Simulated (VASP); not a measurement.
# SiGeH2 in VASP: single point with PBE+D3(BJ)

Aim: the single point of SiGeH2 with PBE+D3(BJ).

Everything below comes from runs of VASP 6.6.1. Logs are shortened: lines on timing, memory, paths and dates and some standing lists are left out, and cuts for length are marked.

**1. The cell of the first run**

The cell holds a slab with vacuum, 4 atoms: a = 3.948 Å, b = 3.948 Å, c = 25.060 Å, α = 90.00°, β = 90.00°, γ = 120.00°.

**2. Single point, PBE+D3(BJ)**

INCAR

```
SYSTEM = SiGeH2
PREC = Accurate ; ENCUT = 410
EDIFF = 1E-6 ; ISMEAR = 0
SIGMA = 0.05 ; LREAL = .FALSE.
LASPH = .TRUE. ; NELM = 120
ALGO = Normal ; ISIF = 2
LWAVE = .FALSE. ; LCHARG = .FALSE.
LDIPOL = .TRUE. ; IDIPOL = 3
DIPOL = 0.5 0.5 0.255 ; GGA = PE
IVDW = 12 ; NBANDS = 18
GGA_COMPAT = .FALSE. ; NELMDL = -8
```

KPOINTS

```
Automatic mesh
0
G
  9 9 1
  0 0 0
```

POSCAR

```
SiGeH2
1.0
    3.9484796499      0.0000000000      0.0000000000
   -1.9742398249      3.4194836831      0.0000000000
    0.0000000000      0.0000000000     25.0598163143
Si Ge H
1 1 2
Direct
    0.3333333333      0.6666666667      0.2705394200
    0.6666666667      0.3333333333      0.2413553675
    0.3333333333      0.6666666667      0.3304057800
    0.6666666667      0.3333333333      0.1795703505
```

Potentials or basis: VASP PAW PBE potentials, release 64 (Si, Ge_d, H).

Run with:

```sh
$ cat potpaw_PBE.64/Si/POTCAR potpaw_PBE.64/Ge_d/POTCAR potpaw_PBE.64/H/POTCAR > POTCAR
$ mpirun -np 1 vasp_std > vasp.out
```

OUTCAR:

```text
SYSTEM = SiGeH2
   PREC = Accurate
   ENCUT = 410
   EDIFF = 1E-6
   ISMEAR = 0
   LREAL = .FALSE.
   LASPH = .TRUE.
   NELM = 120
   ISIF = 2
   GGA = PE
   IVDW = 12
   NELMDL = -8
 IVDW          = 12

 ion  position               nearest neighbor table
   1  0.333  0.667  0.271-   3 1.50   2 2.39   2 2.39   2 2.39
   2  0.667  0.333  0.241-   4 1.55   1 2.39   1 2.39   1 2.39
   3  0.333  0.667  0.330-   1 1.50
   4  0.667  0.333  0.180-   2 1.55

  LATTYP: Found a hexagonal cell.
 ALAT       =     3.9484796499
 C/A-ratio  =     6.3467001318

  Lattice vectors:

 A1 = (   3.9484796499,   0.0000000000,   0.0000000000)
 A2 = (  -1.9742398249,   3.4194836831,   0.0000000000)
 A3 = (   0.0000000000,   0.0000000000,  25.0598163143)

Analysis of symmetry for initial positions (statically):
=====================================================================
 Subroutine PRICEL returns:
 Original cell was already a primitive cell.

 Routine SETGRP: Setting up the symmetry group for a
 hexagonal supercell.

 Subroutine GETGRP returns: Found  6 space group operations
 (whereof  6 operations were pure point group operations)
 out of a pool of 24 trial point group operations.

The static configuration has the point symmetry C_3v.

Analysis of symmetry for dynamics (positions and initial velocities):
=====================================================================
 Subroutine PRICEL returns:
 Original cell was already a primitive cell.

 Routine SETGRP: Setting up the symmetry group for a
 hexagonal supercell.

 Subroutine GETGRP returns: Found  6 space group operations
 (whereof  6 operations were pure point group operations)
 out of a pool of 24 trial point group operations.

The dynamic configuration has the point symmetry C_3v.

 Subroutine INISYM returns: Found  6 space group operations
 (whereof  6 operations are pure point group operations),
 and found     1 'primitive' translations

----------------------------------------------------------------------------------------

                                     Primitive cell

  volume of cell :     338.3517

  direct lattice vectors                    reciprocal lattice vectors
     3.948479650  0.000000000  0.000000000     0.253262037  0.146220905  0.000000000
    -1.974239825  3.419483683  0.000000000     0.000000000  0.292441811  0.000000000
     0.000000000  0.000000000 25.059816314     0.000000000  0.000000000  0.039904522

  length of vectors
     3.948479650  3.948479650 25.059816314     0.292441811  0.292441811  0.039904522

  position of ions in fractional coordinates (direct lattice)
     0.333333333  0.666666667  0.270539420
     0.666666667  0.333333333  0.241355367
     0.333333333  0.666666667  0.330405780
     0.666666667  0.333333333  0.179570351

  ion indices of the primitive-cell ions
   primitive index   ion index
                 1           1
                 2           2
                 3           3
                 4           4

----------------------------------------------------------------------------------------

 KPOINTS: Automatic mesh

Automatic generation of k-mesh.
 Grid dimensions read from file:
 generate k-points for:    9    9    1

 Generating k-lattice:

  Cartesian coordinates                     Fractional coordinates (reciprocal lattice)
     0.028140226  0.016246767  0.000000000     0.111111111 -0.000000000  0.000000000
     0.000000000  0.032493535  0.000000000     0.000000000  0.111111111  0.000000000
     0.000000000  0.000000000  0.039904522     0.000000000  0.000000000  1.000000000

  Length of vectors
     0.032493535  0.032493535  0.039904522

  Shift w.r.t. Gamma in fractional coordinates (k-lattice)
     0.000000000  0.000000000  0.000000000

 Subroutine IBZKPT returns following result:
 ===========================================

 Found     12 irreducible k-points:

 Following reciprocal coordinates:
            Coordinates               Weight
  0.000000  0.000000  0.000000      1.000000
  0.111111  0.000000  0.000000      6.000000
  0.222222  0.000000  0.000000      6.000000
  0.333333  0.000000  0.000000      6.000000
  0.444444  0.000000  0.000000      6.000000
  0.111111  0.111111  0.000000      6.000000
  0.222222  0.111111  0.000000     12.000000
  0.333333  0.111111  0.000000     12.000000
  0.444444  0.111111  0.000000      6.000000
  0.222222  0.222222  0.000000      6.000000
  0.333333  0.222222  0.000000     12.000000
  0.333333  0.333333  0.000000      2.000000
   k-points           NKPTS =     12   k-points in BZ     NKDIM =     12   number of bands    NBANDS=     18
   number of dos      NEDOS =    301   number of ions     NIONS =      4
   total plane-waves  NPLWV = 131712
   dimension x,y,z NGX =    28 NGY =   28 NGZ =  168
   dimension x,y,z NGXF=    56 NGYF=   56 NGZF=  336
   ions per type =               1   1   2
   NGX,Y,Z   is equivalent  to a cutoff of  11.79, 11.79, 11.15 a.u.
   NGXF,Y,Z  is equivalent  to a cutoff of  23.58, 23.58, 22.29 a.u.
 SYSTEM =  SiGeH2
   PREC   = accura    normal or accurate (medium, high low for compatibility)
   ISTART =      0    job   : 0-new  1-cont  2-samecut
   ICHARG =      2    charge: 1-file 2-atom 10-const
   ISPIN  =      1    spin polarized calculation?
   LNONCOLLINEAR =      F non collinear calculations
   LSORBIT =      F    spin-orbit coupling
   LASPH  =      T    aspherical Exc in radial PAW
   ENCUT  =  410.0 eV  30.13 Ry    5.49 a.u.   6.52  6.52 41.37*2*pi/ulx,y,z
   NELM   =    120;   NELMIN=  2; NELMDL= -8     # of ELM steps
   EDIFF  = 0.1E-05   stopping-criterion for ELM
   LREAL  =      F    real-space projection
   EDIFFG = 0.1E-04   stopping-criterion for IOM
   NSW    =      0    number of steps for IOM
   IBRION =     -1    ionic relax: 0-MD 1-quasi-New 2-CG
   NFREE  =      0    steps in history (QN), initial steepest desc. (CG)
   ISIF   =      2    stress and relaxation
   ISYM   =      2    0-nonsym 1-usesym 2-fastsym
   POTIM  = 0.5000    time-step for ionic-motion
   TEBEG  =    0.0;   TEEND  =   0.0 temperature during run
   PSTRESS=    0.0 pullay stress
   NELECT =      20.0000    total number of electrons
   NUPDOWN=      -1.0000    fix difference up-down
   EMIN   =  10.00;   EMAX   =-10.00  energy-range for DOS
   EFERMI =   0.00;   METHOD = LEGACY
   ISMEAR =     0;   SIGMA  =   0.05  broadening in eV -4-tet -1-fermi 0-gaus
   EFERMI_NEDOS =   21; number of points for ismear=-14 and -15
   IALGO  =     38    algorithm
   IMIX   =      4    mixing-type and parameters
     AMIX     =   0.40;   BMIX     =  1.00
     AMIX_MAG =   1.60;   BMIX_MAG =  1.00
  volume/ion in A,a.u.               =      84.59       570.83
  Fermi-wavevector in a.u.,A,eV,Ry     =   0.637718  1.205112  5.533276  0.406684
  Thomas-Fermi vector in A             =   1.702818
   LORBIT       =      0    0 simple, 1 ext, 2 COOP (PROOUT), +10 PAW based schemes
   GGA     = PE    functional components
   LHFCALC =     F    Hartree Fock is set to
   AEXX    =    0.0000 exact exchange contribution
   IVDW    =    12    specifies the selected vdW correction
   LEPSILON=     F    determine dielectric tensor
   LRPA    =     F    only Hartree local field effects (RPA)
 non-spin polarized calculation
 Gauss-broadening in eV      SIGMA  =   0.05
  energy-cutoff  :      410.00
  volume of cell :      338.35
 maximum number of plane-waves:      6467
 NGX is ok and might be reduce to    28
   NGX = 13   NGY = 13   NGZ = 83

 dipolmoment           0.000000      0.000000      0.000123 electrons x Angstroem

 number of electron      20.0000005 magnetization

 dipolmoment           0.000000      0.000000     -0.001865 electrons x Angstroem

 Free energy of the ion-electron system (eV)
  ---------------------------------------------------
  ext. energy  EPLUGINS =         0.00000000
  ---------------------------------------------------
  free energy    TOTEN  =       -16.42097565 eV

  energy without entropy =      -16.42097565  energy(sigma->0) =      -16.42097565

 E-fermi :  -3.3697     XC(G=0):  -1.9939

 val. band max:       -3.6844893821   @ k =   0.0000   0.0000   0.0000
 cond. band min:      -1.7937843920   @ k =   0.0000   0.0000   0.0000
 fundamental gap:      1.8907049902
 Fermi energy:        -3.3696532534

 k-point     1 :       0.0000    0.0000    0.0000
  band No.  band energies     occupation
      1     -27.3348      2.00000
      2     -27.3254      2.00000
      3     -27.3254      2.00000
      4     -27.2807      2.00000
      5     -27.2807      2.00000
      6     -14.5165      2.00000
[... 10 lines left out ...]
     17       1.6798      0.00000
     18       2.4850      0.00000

 k-point     2 :       0.1111    0.0000    0.0000
  band No.  band energies     occupation
      1     -27.3342      2.00000
      2     -27.3254      2.00000
      3     -27.3244      2.00000
      4     -27.2811      2.00000
      5     -27.2807      2.00000
      6     -14.3853      2.00000
[... 10 lines left out ...]
     17       1.8219      0.00000
     18       2.5870      0.00000

 k-point     3 :       0.2222    0.0000    0.0000
  band No.  band energies     occupation
      1     -27.3331      2.00000
      2     -27.3255      2.00000
      3     -27.3219      2.00000
      4     -27.2820      2.00000
      5     -27.2808      2.00000
      6     -14.0007      2.00000
[... 10 lines left out ...]
     17       2.2970      0.00000
     18       2.5498      0.00000

 k-point     4 :       0.3333    0.0000    0.0000
  band No.  band energies     occupation
      1     -27.3325      2.00000
      2     -27.3250      2.00000
      3     -27.3191      2.00000
      4     -27.2829      2.00000
      5     -27.2808      2.00000
      6     -13.4021      2.00000
[... 123 lines left out ...]
      4     -27.2829      2.00000
      5     -27.2813      2.00000
      6     -13.0552      2.00000
[... 10 lines left out ...]
     17       3.1758      0.00000
     18       3.5931      0.00000

 k-point    11 :       0.3333    0.2222    0.0000
  band No.  band energies     occupation
      1     -27.3298      2.00000
      2     -27.3246      2.00000
      3     -27.3185      2.00000
      4     -27.2830      2.00000
      5     -27.2816      2.00000
      6     -12.4208      2.00000
[... 10 lines left out ...]
     17       4.0914      0.00000
     18       4.4443      0.00000

 k-point    12 :       0.3333    0.3333    0.0000
  band No.  band energies     occupation
      1     -27.3288      2.00000
      2     -27.3243      2.00000
      3     -27.3192      2.00000
      4     -27.2824      2.00000
      5     -27.2824      2.00000
      6     -12.0438      2.00000
[... 10 lines left out ...]
     17       4.4243      0.00000
     18       4.4375      0.00000

------------------------ aborting loop because EDIFF is reached ----------------------------------------

 vacuum level on the upper side and lower side of the slab       (xc-potential included)        -0.021         0.004

 Edisp (eV)   -0.35049

 E8    (eV) :    -0.1465

  FORCE on cell =-STRESS in cart. coord.  units (eV):
  Direction    XX          YY          ZZ          XY          YZ          ZX
  --------------------------------------------------------------------------------------
  -------------------------------------------------------------------------------------
  Total      -0.18529    -0.18529    -0.20047    -0.00000    -0.00000    -0.00000
  in kB      -0.87738    -0.87738    -0.94926    -0.00000    -0.00000    -0.00000
  external pressure =       -0.90 kB  Pullay stress =        0.00 kB

 VOLUME and BASIS-vectors are now :
 -----------------------------------------------------------------------------
  energy-cutoff  :      410.00
  volume of cell :      338.35
      direct lattice vectors                 reciprocal lattice vectors
     3.948479650  0.000000000  0.000000000     0.253262037  0.146220905  0.000000000
    -1.974239825  3.419483683  0.000000000     0.000000000  0.292441811  0.000000000
     0.000000000  0.000000000 25.059816314     0.000000000  0.000000000  0.039904522

 POSITION                                       TOTAL-FORCE (eV/Angst)
 -----------------------------------------------------------------------------------
     -0.00000      2.27966      6.77967        -0.000000      0.000000     -0.000619
      1.97424      1.13983      6.04832         0.000000     -0.000000     -0.016727
     -0.00000      2.27966      8.27991        -0.000000      0.000000     -0.005944
      1.97424      1.13983      4.50000        -0.000000      0.000000      0.023291
 -----------------------------------------------------------------------------------
    total drift:                                0.000002     -0.000000     -0.001768

  FREE ENERGIE OF THE ION-ELECTRON SYSTEM (eV)
  ---------------------------------------------------
  free  energy   TOTEN  =       -16.7714626922 eV

  energy  without entropy=      -16.7714626922  energy(sigma->0) =      -16.77146269

 vacuum level on the upper side and lower side of the slab         1.303         1.329
```

Run time: 92 s. Hardware: 1 thread of Intel Xeon (Emerald Rapids), shared host; peak memory 0.38 GiB.

Results:

- Free energy: -16.7715 eV
- Largest force: 0.023 eV/Å
- Band gap on the k mesh: 1.89 eV
- Dispersion energy per atom: -0.088 eV

Forces on the atoms (eV/Å):
```
Si   0.000  0.000 -0.001
Ge   0.000  0.000 -0.017
H    0.000  0.000 -0.006
H    0.000  0.000  0.023
```
